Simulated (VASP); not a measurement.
A run of VASP 6.6.1 is set up as follows.

File INCAR:

```
PREC = Accurate ; ENCUT = 400
EDIFF = 1E-6 ; ISMEAR = -1
SIGMA = 0.02 ; LREAL = F
LASPH = T ; NELM = 120
ALGO = Normal ; ISIF = 2
LWAVE = F ; LCHARG = F
LDIPOL = T ; IDIPOL = 3
DIPOL = 0.5 0.5 0.295 ; GGA = PE
NBANDS = 20 ; GGA_COMPAT = F
NELMDL = -8
```

The input KPOINTS:

```
Automatic mesh
0
Gamma
  6 6 1
```

Contents of POSCAR:

```
WSeS
1.0
    3.2628212553      0.0000000000      0.0000000000
   -1.6314106277      2.8256860951      0.0000000000
    0.0000000000      0.0000000000     30.5333788144
W S Se
1 1 1
Direct
    0.0000000000      0.0000000000      0.2971836912
    0.3333333333      0.6666666667      0.3465575021
    0.6666666667      0.3333333333      0.2405369654
```

Potentials or basis: VASP PAW PBE potentials, release 64 (W_sv, S, Se).

Command:

```bash
$ cat potpaw_PBE.64/W_sv/POTCAR potpaw_PBE.64/S/POTCAR potpaw_PBE.64/Se/POTCAR > POTCAR
$ mpirun -np 1 vasp_std > vasp.out
```

Q: Estimate the largest force.

A: 0.342 eV/Å.

Q: What does it give for the band gap on the k mesh?

A: Zero (bands 13 and 14 overlap by 0.61 eV).

Forces on the atoms (eV/Å):
```
W    0.000  0.000 -0.094
S    0.000  0.000  0.342
Se   0.000  0.000 -0.248
```

Caveat: the k points lie up to 0.37 Å⁻¹ apart, too coarse for converged energies and pressures of a metal; spin-orbit coupling is left out, which moves the levels of the heavy elements.

Timing: the PBE single point behind this (3 atoms in its input) took 78 s of wall time on one MPI rank of Intel Xeon 8481C. The host was shared with other jobs, which can slow a run.
